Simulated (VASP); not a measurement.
# Ni (Fm-3m) in VASP: single point with LDA

Aim: the single point of Ni with LDA.

Program: VASP 6.6.1. These are calculated values, not measurements. Logs are shortened: lines on timing, memory, paths and dates and some standing lists are left out, and cuts for length are marked.

## (1) The cell of the first run

The structure is cubic, space group Fm-3m (No. 225). Conventional cell: a = 3.537 Å, b = 3.537 Å, c = 3.537 Å, α = 90.00°, β = 90.00°, γ = 90.00°. Ni (site symmetry m-3m) has 12 Ni at 2.50 Å within 3.3 Å.

## (2) Single point, LDA

File INCAR:

```
PREC     = Accurate       # precision mode
ENCUT    = 520            # plane-wave cutoff, eV
EDIFF    = 1E-6           # SCF threshold, eV
ISMEAR   = -1             # smearing method
SIGMA    = 0.1            # smearing width, eV
LREAL    = F              # projectors in reciprocal space
LASPH    = T              # aspherical terms in the spheres
NELM     = 80             # most SCF steps
ALGO     = Normal         # electronic algorithm
ISIF     = 2              # what is computed and relaxed
LWAVE    = F              # write WAVECAR
LCHARG   = F              # write CHGCAR
NBANDS   = 17             # bands
ISYM     = 0
```

File KPOINTS:

```
regular mesh
0
Gamma
  14 8 12
```

File POSCAR:

```
Ni
1.0
    0.0000000000     -1.7682700000     -1.7682700000
   -3.5365400000     -1.7682700000     -1.7682700000
    0.0000000000      1.7682700000     -1.7682700000
Ni
2
Direct
    0.0000000000      0.0000000000      0.0000000000
    0.0000000000      0.5000000000      0.5000000000
```

Potentials or basis: VASP PAW LDA potentials, release 64 (Ni).

Started as:

```bash
cat potpaw_LDA.64/Ni/POTCAR > POTCAR
mpirun -np 1 vasp_std > vasp.out
```

OUTCAR:

```text
PREC = Accurate
   ENCUT = 520
   EDIFF = 1E-6
   ISMEAR = -1
   LREAL = F
   LASPH = T
   NELM = 80
   ISIF = 2
   ISYM = 0

 ion  position               nearest neighbor table
   1  0.000  0.000  0.000-   2 2.50   2 2.50   2 2.50   2 2.50   2 2.50   2 2.50   2 2.50   2 2.50

   2  0.000  0.500  0.500-   1 2.50   1 2.50   1 2.50   1 2.50   1 2.50   1 2.50   1 2.50   1 2.50

IMPORTANT INFORMATION: All symmetrisations will be switched off!
NOSYMM: (Re-)initialisation of all symmetry stuff for point group C_1.

----------------------------------------------------------------------------------------

                                     Primitive cell

  volume of cell :      22.1160

  direct lattice vectors                    reciprocal lattice vectors
     0.000000000 -1.768270000 -1.768270000     0.282762248 -0.282762248 -0.282762248
    -3.536540000 -1.768270000 -1.768270000    -0.282762248  0.000000000  0.000000000
     0.000000000  1.768270000 -1.768270000     0.000000000  0.282762248 -0.282762248

  length of vectors
     2.500711416  4.331359227  2.500711416     0.489758580  0.282762248  0.399886206

  position of ions in fractional coordinates (direct lattice)
     0.000000000  0.000000000  0.000000000
     0.000000000  0.500000000  0.500000000

  ion indices of the primitive-cell ions
   primitive index   ion index
                 1           1
                 2           2

----------------------------------------------------------------------------------------

 KPOINTS: regular mesh

Automatic generation of k-mesh.
 Grid dimensions read from file:
 generate k-points for:   14    8   12

 Generating k-lattice:

  Cartesian coordinates                     Fractional coordinates (reciprocal lattice)
     0.020197303 -0.020197303 -0.020197303     0.071428571  0.000000000  0.000000000
    -0.035345281  0.000000000  0.000000000     0.000000000  0.125000000  0.000000000
     0.000000000  0.023563521 -0.023563521     0.000000000  0.000000000  0.083333333

  Length of vectors
     0.034982756  0.035345281  0.033323850

  Shift w.r.t. Gamma in fractional coordinates (k-lattice)
     0.000000000  0.000000000  0.000000000

 -----------------------------------------------------------------------------
|                                                                             |
|           W    W    AA    RRRRR   N    N  II  N    N   GGGG   !!!           |
|           W    W   A  A   R    R  NN   N  II  NN   N  G    G  !!!           |
|           W    W  A    A  R    R  N N  N  II  N N  N  G       !!!           |
|           W WW W  AAAAAA  RRRRR   N  N N  II  N  N N  G  GGG   !            |
|           WW  WW  A    A  R   R   N   NN  II  N   NN  G    G                |
[... 68 lines left out ...]
   NSW    =      0    number of steps for IOM
   IBRION =     -1    ionic relax: 0-MD 1-quasi-New 2-CG
   NFREE  =      0    steps in history (QN), initial steepest desc. (CG)
   ISIF   =      2    stress and relaxation
   ISYM   =      0    0-nonsym 1-usesym 2-fastsym
   POTIM  = 0.5000    time-step for ionic-motion
   TEBEG  =    0.0;   TEEND  =   0.0 temperature during run
   PSTRESS=    0.0 pullay stress
   NELECT =      20.0000    total number of electrons
   NUPDOWN=      -1.0000    fix difference up-down
   EMIN   =  10.00;   EMAX   =-10.00  energy-range for DOS
   EFERMI =   0.00;   METHOD = LEGACY
   ISMEAR =    -1;   SIGMA  =   0.10  broadening in eV -4-tet -1-fermi 0-gaus
   EFERMI_NEDOS =   21; number of points for ismear=-14 and -15
   IALGO  =     38    algorithm
   IMIX   =      4    mixing-type and parameters
     AMIX     =   0.40;   BMIX     =  1.00
     AMIX_MAG =   1.60;   BMIX_MAG =  1.00
  volume/ion in A,a.u.               =      11.06        74.62
  Fermi-wavevector in a.u.,A,eV,Ry     =   1.583129  2.991680 34.100239  2.506297
  Thomas-Fermi vector in A             =   2.682947
   LORBIT       =      0    0 simple, 1 ext, 2 COOP (PROOUT), +10 PAW based schemes
   GGA     = CA    functional components
   LHFCALC =     F    Hartree Fock is set to
   AEXX    =    0.0000 exact exchange contribution
   IVDW    =     0    specifies the selected vdW correction
   LEPSILON=     F    determine dielectric tensor
   LRPA    =     F    only Hartree local field effects (RPA)
 non-spin polarized calculation
  energy-cutoff  :      520.00
  volume of cell :       22.12
 maximum number of plane-waves:       613
   NGX =  9   NGY = 17   NGZ =  9

 number of electron      19.9999987 magnetization

 Free energy of the ion-electron system (eV)
  ---------------------------------------------------
  ext. energy  EPLUGINS =         0.00000000
  ---------------------------------------------------
  free energy    TOTEN  =       -13.03957057 eV

  energy without entropy =      -12.86116391  energy(sigma->0) =      -12.95036724

 E-fermi :   8.6636     XC(G=0): -13.5155

 val. band max:        8.6624943270   @ k =   0.1429   0.0000   0.1667
 cond. band min:       8.6639429781   @ k =  -0.0714   0.1250   0.0000
 fundamental gap:      0.0014486512
 Fermi energy:         8.6636255191

 k-point     1 :       0.0000    0.0000    0.0000
  band No.  band energies     occupation
      1      -0.0557      2.00000
      2       4.4752      2.00000
      3       5.0258      2.00000
      4       6.8129      2.00000
      5       6.8135      2.00000
      6       6.8137      2.00000
[... 457 lines left out ...]
      4       6.6525      2.00000
      5       6.9387      2.00000
      6       6.9429      2.00000
[... 9 lines left out ...]
     16      29.3331      0.00000
     17      30.3817      0.00000

 [... further k-points ...]

------------------------ aborting loop because EDIFF is reached ----------------------------------------

  FORCE on cell =-STRESS in cart. coord.  units (eV):
  Direction    XX          YY          ZZ          XY          YZ          ZX
  --------------------------------------------------------------------------------------
  -------------------------------------------------------------------------------------
  Total       -2.7249645     -2.7328712     -2.7328724     -0.0005073      0.0118687     -0.0005048
  in kB     -197.4084339   -197.9812324   -197.9813189     -0.0367512      0.8598173     -0.0365728
  external PRESSURE =    -197.7903284 kB  Pullay stress =       0.0000000 kB

 VOLUME and BASIS-vectors are now :
 -----------------------------------------------------------------------------
  energy-cutoff  :      520.00
  volume of cell :       22.12
      direct lattice vectors                 reciprocal lattice vectors
     0.000000000 -1.768270000 -1.768270000     0.282762248 -0.282762248 -0.282762248
    -3.536540000 -1.768270000 -1.768270000    -0.282762248  0.000000000  0.000000000
     0.000000000  1.768270000 -1.768270000     0.000000000  0.282762248 -0.282762248

 POSITION                                       TOTAL-FORCE (eV/Angst)
 -----------------------------------------------------------------------------------
      0.00000      0.00000      0.00000         0.000001      0.000000      0.000000
     -1.76827      0.00000     -1.76827        -0.000001     -0.000000     -0.000000
 -----------------------------------------------------------------------------------
    total drift:                                0.000002     -0.000001     -0.000001

  FREE ENERGIE OF THE ION-ELECTRON SYSTEM (eV)
  ---------------------------------------------------
  free  energy   TOTEN  =       -13.0395705727 eV

  energy  without entropy=      -12.8611639078  energy(sigma->0) =      -12.95036724
```

stdout:

```text
POSCAR found type information on POSCAR Ni
 POSCAR found :  1 types and       2 ions
 scaLAPACK will be used
 LDA part: xc-table for (Slater(with rela. corr.)+CA(PZ))
 , standard interpolation
 -----------------------------------------------------------------------------
|                                                                             |
|           W    W    AA    RRRRR   N    N  II  N    N   GGGG   !!!           |
|           W    W   A  A   R    R  NN   N  II  NN   N  G    G  !!!           |
|           W    W  A    A  R    R  N N  N  II  N N  N  G       !!!           |
|           W WW W  AAAAAA  RRRRR   N  N N  II  N  N N  G  GGG   !            |
|           WW  WW  A    A  R   R   N   NN  II  N   NN  G    G                |
|           W    W  A    A  R    R  N    N  II  N    N   GGGG   !!!           |
|                                                                             |
|     Your reciprocal lattice and k-lattice belong to different lattice       |
|     classes:                                                                |
|                                                                             |
|        The reciprocal lattice is simple tetragonal,                         |
|        whereas your k-lattice is simple monoclinic.                         |
|                                                                             |
|     Results are often still useful ...                                      |
|                                                                             |
 -----------------------------------------------------------------------------

 POSCAR, INCAR and KPOINTS ok, starting setup
 FFT: planning ... GRIDC
 FFT: planning ... GRID_SOFT
 FFT: planning ... GRID
 WAVECAR not read
 entering main loop
```

Wall time 3.3 min (1 thread of Intel Xeon Platinum 8175M at 2.50GHz (Skylake/Cascade Lake), shared host); peak memory 0.31 GiB.

What came out:

* Free energy: -13.0396 eV
* Pressure: -19.8 GPa
* Band gap on the k mesh: zero (bands 10 and 11 overlap by 0.67 eV)

Caveat: the cell stands under tension; the run has no spin polarisation. Spin polarisation is off, so any magnetic state and its effect on volume and gap are missing.
